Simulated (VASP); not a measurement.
# Sn (Fd-3m) in VASP: further runs

The runs below take Sn through relaxation of cell and atoms, single point, with LDA.

All numbers are computed with VASP 6.6.1; they aren't measurements. Logs are shortened: lines on timing, memory, paths and dates and some standing lists are left out, and cuts for length are marked.

**1. The cell of the first run**

Symmetry: Fd-3m, No. 227, cubic system. The conventional cell has a = 6.467 Å, b = 6.467 Å, c = 6.467 Å, α = 90.00°, β = 90.00°, γ = 90.00°. Sn (site symmetry -43m) has 4 Sn at 2.80 Å within 3.7 Å.

This isn't the form of Sn at room conditions, which is tetragonal (white tin).

**2. Relaxation of cell and atoms, LDA**

Contents of INCAR:

```
PREC = Accurate ; ENCUT = 500
EDIFF = 1E-7 ; ISMEAR = 1
SIGMA = 0.1 ; LREAL = False
LASPH = True ; NELM = 120
ALGO = Normal ; ISIF = 3
LWAVE = False ; LCHARG = False
GGA = CA ; IBRION = 2
NSW = 80 ; EDIFFG = -0.03
GGA_COMPAT = False ; NELMIN = 4
```

Contents of KPOINTS:

```
Automatic mesh
0
Gamma
  6 6 6
```

Contents of POSCAR:

```
Sn
1.0
    0.0000000000      3.2333430000      3.2333430000
    3.2333430000      0.0000000000      3.2333430000
    3.2333430000      3.2333430000      0.0000000000
Sn
2
Direct
    0.0000000000      0.0000000000      0.0000000000
    0.2500000000      0.2500000000      0.2500000000
```

Potentials or basis: VASP PAW LDA potentials, release 64 (Sn_d).

Launch:

```
$ cat potpaw_LDA.64/Sn_d/POTCAR > POTCAR
$ mpirun -np 1 vasp_std > vasp.out
```

OUTCAR:

```text
PREC = Accurate
   ENCUT = 500
   EDIFF = 1E-7
   ISMEAR = 1
   LREAL = False
   LASPH = True
   NELM = 120
   ISIF = 3
   GGA = CA
   IBRION = 2
   NSW = 80
   EDIFFG = -0.03
   NELMIN = 4

 ion  position               nearest neighbor table
   1  0.000  0.000  0.000-   2 2.80   2 2.80   2 2.80   2 2.80
   2  0.250  0.250  0.250-   1 2.80   1 2.80   1 2.80   1 2.80

  LATTYP: Found a face centered cubic cell.
 ALAT       =     6.4666860000

  Lattice vectors:

 A1 = (   0.0000000000,   3.2333430000,   3.2333430000)
 A2 = (   3.2333430000,   0.0000000000,   3.2333430000)
 A3 = (   3.2333430000,   3.2333430000,   0.0000000000)

Analysis of symmetry for initial positions (statically):
=====================================================================
 Subroutine PRICEL returns:
 Original cell was already a primitive cell.

 Routine SETGRP: Setting up the symmetry group for a
 face centered cubic supercell.

 Subroutine GETGRP returns: Found 48 space group operations
 (whereof 24 operations were pure point group operations)
 out of a pool of 48 trial point group operations.

The static configuration has the point symmetry T_d .
 The point group associated with its full space group is O_h .

Analysis of symmetry for dynamics (positions and initial velocities):
=====================================================================
 Subroutine PRICEL returns:
 Original cell was already a primitive cell.

 Routine SETGRP: Setting up the symmetry group for a
 face centered cubic supercell.

 Subroutine GETGRP returns: Found 48 space group operations
 (whereof 24 operations were pure point group operations)
 out of a pool of 48 trial point group operations.

The dynamic configuration has the point symmetry T_d .
 The point group associated with its full space group is O_h .

 Subroutine INISYM returns: Found 48 space group operations
 (whereof 24 operations are pure point group operations),
 and found     1 'primitive' translations

----------------------------------------------------------------------------------------

                                     Primitive cell

  volume of cell :      67.6060

  direct lattice vectors                    reciprocal lattice vectors
     0.000000000  3.233343000  3.233343000    -0.154638713  0.154638713  0.154638713
     3.233343000  0.000000000  3.233343000     0.154638713 -0.154638713  0.154638713
     3.233343000  3.233343000  0.000000000     0.154638713  0.154638713 -0.154638713

  length of vectors
     4.572637522  4.572637522  4.572637522     0.267842108  0.267842108  0.267842108

  position of ions in fractional coordinates (direct lattice)
     0.000000000  0.000000000  0.000000000
     0.250000000  0.250000000  0.250000000

  ion indices of the primitive-cell ions
   primitive index   ion index
                 1           1
                 2           2

----------------------------------------------------------------------------------------

 KPOINTS: Automatic mesh

Automatic generation of k-mesh.
 Grid dimensions read from file:
 generate k-points for:    6    6    6

 Generating k-lattice:

  Cartesian coordinates                     Fractional coordinates (reciprocal lattice)
    -0.025773119  0.025773119  0.025773119     0.166666667  0.000000000  0.000000000
     0.025773119 -0.025773119  0.025773119     0.000000000  0.166666667  0.000000000
     0.025773119  0.025773119 -0.025773119     0.000000000  0.000000000  0.166666667

  Length of vectors
     0.044640351  0.044640351  0.044640351
[... 43 lines left out ...]
   ENCUT  =  500.0 eV  36.75 Ry    6.06 a.u.   8.34  8.34  8.34*2*pi/ulx,y,z
   NELM   =    120;   NELMIN=  4; NELMDL= -5     # of ELM steps
   EDIFF  = 0.1E-06   stopping-criterion for ELM
   LREAL  =      F    real-space projection
   EDIFFG = -.3E-01   stopping-criterion for IOM
   NSW    =     80    number of steps for IOM
   IBRION =      2    ionic relax: 0-MD 1-quasi-New 2-CG
   NFREE  =      1    steps in history (QN), initial steepest desc. (CG)
   ISIF   =      3    stress and relaxation
   ISYM   =      2    0-nonsym 1-usesym 2-fastsym
   POTIM  = 0.5000    time-step for ionic-motion
   TEBEG  =    0.0;   TEEND  =   0.0 temperature during run
   PSTRESS=    0.0 pullay stress
   NELECT =      28.0000    total number of electrons
   NUPDOWN=      -1.0000    fix difference up-down
   EMIN   =  10.00;   EMAX   =-10.00  energy-range for DOS
   EFERMI =   0.00;   METHOD = LEGACY
   ISMEAR =     1;   SIGMA  =   0.10  broadening in eV -4-tet -1-fermi 0-gaus
   EFERMI_NEDOS =   21; number of points for ismear=-14 and -15
   IALGO  =     38    algorithm
   IMIX   =      4    mixing-type and parameters
     AMIX     =   0.40;   BMIX     =  1.00
     AMIX_MAG =   1.60;   BMIX_MAG =  1.00
  volume/ion in A,a.u.               =      33.80       228.11
  Fermi-wavevector in a.u.,A,eV,Ry     =   1.220298  2.306028 20.260790  1.489126
  Thomas-Fermi vector in A             =   2.355520
   LORBIT       =      0    0 simple, 1 ext, 2 COOP (PROOUT), +10 PAW based schemes
   GGA     = CA    functional components
   LHFCALC =     F    Hartree Fock is set to
   AEXX    =    0.0000 exact exchange contribution
   IVDW    =     0    specifies the selected vdW correction
   LEPSILON=     F    determine dielectric tensor
   LRPA    =     F    only Hartree local field effects (RPA)
 conjugate gradient relaxation of ions
 non-spin polarized calculation
 Methfessel and Paxton  Order N= 1 SIGMA  =   0.10
  energy-cutoff  :      500.00
  volume of cell :       67.61
 maximum number of plane-waves:      1759
 NGX is ok and might be reduce to    36

--------------------------------------- Ionic step        1  -------------------------------------------

 number of electron      28.0000008 magnetization

 Free energy of the ion-electron system (eV)
  ---------------------------------------------------
  ext. energy  EPLUGINS =         0.00000000
  ---------------------------------------------------
  free energy    TOTEN  =        -8.90625373 eV

  energy without entropy =       -8.90615639  energy(sigma->0) =       -8.90622128

------------------------ aborting loop because EDIFF is reached ----------------------------------------

  FORCE on cell =-STRESS in cart. coord.  units (eV):
  Direction    XX          YY          ZZ          XY          YZ          ZX
  --------------------------------------------------------------------------------------
  -------------------------------------------------------------------------------------
  Total        0.0881494      0.0881494      0.0881494      0.0000000     -0.0000000      0.0000000
  in kB        2.0890286      2.0890286      2.0890286      0.0000000     -0.0000000      0.0000000
  external PRESSURE =       2.0890286 kB  Pullay stress =       0.0000000 kB

 VOLUME and BASIS-vectors are now :
 -----------------------------------------------------------------------------
  energy-cutoff  :      500.00
  volume of cell :       67.61
      direct lattice vectors                 reciprocal lattice vectors
     0.000000000  3.233343000  3.233343000    -0.154638713  0.154638713  0.154638713
     3.233343000  0.000000000  3.233343000     0.154638713 -0.154638713  0.154638713
     3.233343000  3.233343000  0.000000000     0.154638713  0.154638713 -0.154638713

 POSITION                                       TOTAL-FORCE (eV/Angst)
 -----------------------------------------------------------------------------------
      0.00000      0.00000      0.00000         0.000000      0.000000      0.000000
      1.61667      1.61667      1.61667        -0.000000     -0.000000     -0.000000
 -----------------------------------------------------------------------------------
    total drift:                                0.000000      0.000000      0.000000

  FREE ENERGIE OF THE ION-ELECTRON SYSTEM (eV)
  ---------------------------------------------------
  free  energy   TOTEN  =        -8.9062537265 eV

  energy  without entropy=       -8.9061563880  energy(sigma->0) =       -8.90622128

--------------------------------------- Ionic step        2  -------------------------------------------

 number of electron      28.0000005 magnetization

 Free energy of the ion-electron system (eV)
  ---------------------------------------------------
  ext. energy  EPLUGINS =         0.00000000
  ---------------------------------------------------
  free energy    TOTEN  =        -8.90645124 eV

  energy without entropy =       -8.90633368  energy(sigma->0) =       -8.90641205

 E-fermi :   5.3295     XC(G=0):  -9.2092

 val. band max:        5.3236455748   @ k =   0.5000   0.0000   0.0000
 cond. band min:       5.4975180871   @ k =   0.3333   0.0000   0.0000
 fundamental gap:      0.1738725123
 Fermi energy:         5.3294829086

 k-point     1 :       0.0000    0.0000    0.0000
  band No.  band energies     occupation
      1     -16.2011      2.00000
      2     -16.2011      2.00000
      3     -16.2011      2.00000
      4     -16.1391      2.00000
      5     -16.1391      2.00000
      6     -15.8233      2.00000
[... 313 lines left out ...]
      5     -15.9786      2.00000
      6     -15.9786      2.00000
[... 10 lines left out ...]
     17      10.7374      0.00000
     18      10.7374      0.00000

------------------------ aborting loop because EDIFF is reached ----------------------------------------

  FORCE on cell =-STRESS in cart. coord.  units (eV):
  Direction    XX          YY          ZZ          XY          YZ          ZX
  --------------------------------------------------------------------------------------
  -------------------------------------------------------------------------------------
  Total       -0.0317171     -0.0317171     -0.0317171     -0.0000000      0.0000000      0.0000000
  in kB       -0.7468815     -0.7468815     -0.7468815     -0.0000000      0.0000000      0.0000000
  external PRESSURE =      -0.7468815 kB  Pullay stress =       0.0000000 kB

 VOLUME and BASIS-vectors are now :
 -----------------------------------------------------------------------------
  energy-cutoff  :      500.00
  volume of cell :       68.04
      direct lattice vectors                 reciprocal lattice vectors
     0.000000000  3.240217991  3.240217991    -0.154310605  0.154310605  0.154310605
     3.240217991 -0.000000000  3.240217991     0.154310605 -0.154310605  0.154310605
     3.240217991  3.240217991  0.000000000     0.154310605  0.154310605 -0.154310605

 POSITION                                       TOTAL-FORCE (eV/Angst)
 -----------------------------------------------------------------------------------
      0.00000      3.24022      3.24022         0.000000      0.000000      0.000000
      1.62011      1.62011      1.62011        -0.000000     -0.000000     -0.000000
 -----------------------------------------------------------------------------------
    total drift:                               -0.000000     -0.000000      0.000000

  FREE ENERGIE OF THE ION-ELECTRON SYSTEM (eV)
  ---------------------------------------------------
  free  energy   TOTEN  =        -8.9064512387 eV

  energy  without entropy=       -8.9063336767  energy(sigma->0) =       -8.90641205

 reached required accuracy - stopping structural energy minimisation
```

Run time: 18 s. Hardware: 1 thread of Intel Xeon 8481C, shared host; peak memory 0.17 GiB.

Results:

| Item | Value |
| --- | --- |
| Free energy | -8.9065 eV |
| Relaxed volume | 34.02 Å³/atom |
| Relaxed cell | a = 4.582 Å, b = 4.582 Å, c = 4.582 Å, α = 60.00°, β = 60.00°, γ = 60.00° |
| Space group after relaxing (to 0.1 Å) | Fd-3m (No. 227) |
| Energy gained by relaxing | 0.1 meV/atom |
| Ionic steps | 2 |
| Pressure after relaxing | -0.1 GPa |
| Band gap on the k mesh | zero (bands 14 and 15 overlap by 0.18 eV) |

Step by step:
| step | energy change (eV) | largest force (eV/Å) | pressure (GPa) | volume (Å³) |
| --- | --- | --- | --- | --- |
| 1 | 0.0000 | 0.0000 | 0.21 | 67.61 |
| 2 | -0.0002 | 0.0000 | -0.07 | 68.04 |

Final structure:
```
CELL_PARAMETERS angstrom
0.00000 3.24022 3.24022
3.24022 0.00000 3.24022
3.24022 3.24022 0.00000
ATOMIC_POSITIONS crystal
Sn 0.00000 0.00000 0.00000
Sn 0.25000 0.25000 0.25000
```

Levels at points of the mesh, in eV from the Fermi level:
| k point | band 10 | band 11 | band 12 | band 13 | band 14 | band 15 | band 16 | band 17 | band 18 |
| --- | --- | --- | --- | --- | --- | --- | --- | --- | --- |
| (0.00, 0.00, 0.00) | -21.14 | -10.59 | -0.68 | 0.18 | 0.18 | 0.18 | 2.23 | 2.23 | 2.23 |
| (0.50, 0.00, 0.00) | -21.10 | -8.96 | -6.27 | -1.04 | -1.04 | -0.01 | 3.31 | 3.31 | 5.61 |
| (0.50, 0.50, 0.00) | -21.07 | -7.48 | -7.48 | -2.39 | -2.39 | 0.84 | 0.84 | 7.77 | 7.77 |

Caveat: spin-orbit coupling is left out, which moves the levels of the heavy elements.

**3. Single point, LDA**

This run uses another cell than the first one, of 33.94 Å³/atom.

Contents of INCAR:

```
PREC = Accurate ; ENCUT = 500
EDIFF = 1E-6 ; ISMEAR = 1
SIGMA = 0.1 ; LREAL = False
LASPH = True ; NELM = 120
ALGO = Normal ; ISIF = 2
LWAVE = False ; LCHARG = False
GGA = CA ; NBANDS = 21
GGA_COMPAT = False
```

Contents of KPOINTS:

```
regular mesh
0
Gamma
  6 6 6
```

Contents of POSCAR:

```
Sn
1.0
    0.0000000000      3.2377137758      3.2377137758
    3.2377137758      0.0000000000      3.2377137758
    3.2377137758      3.2377137758      0.0000000000
Sn
2
Direct
    0.0000000000      0.0000000000      0.0000000000
    0.2500000000      0.2500000000      0.2500000000
```

Potentials or basis: VASP PAW LDA potentials, release 64 (Sn_d).

Launch:

```
$ cat potpaw_LDA.64/Sn_d/POTCAR > POTCAR
$ mpirun -np 1 vasp_std > vasp.out
```

Run time: 10 s. Hardware: 1 thread of Intel Xeon 8481C, shared host; peak memory 0.17 GiB.

Results (log left out):

* Free energy: -8.9065 eV
* Pressure: 0.0 GPa
* Band gap on the k mesh: zero (bands 14 and 15 overlap by 0.18 eV)

Levels at points of the mesh, in eV from the Fermi level:
```tsv
k point	band 12	band 13	band 14	band 15	band 16	band 17
(0.00, 0.00, 0.00)	-0.67	0.17	0.17	0.17	2.23	2.23
(0.50, 0.00, 0.00)	-6.28	-1.04	-1.04	-0.01	3.31	3.31
(0.50, 0.50, 0.00)	-7.50	-2.40	-2.40	0.84	0.84	7.78
```

Caveat: spin-orbit coupling is left out, which moves the levels of the heavy elements.

The gap in the log of VASP goes by the Fermi energy; the results here count the filled bands.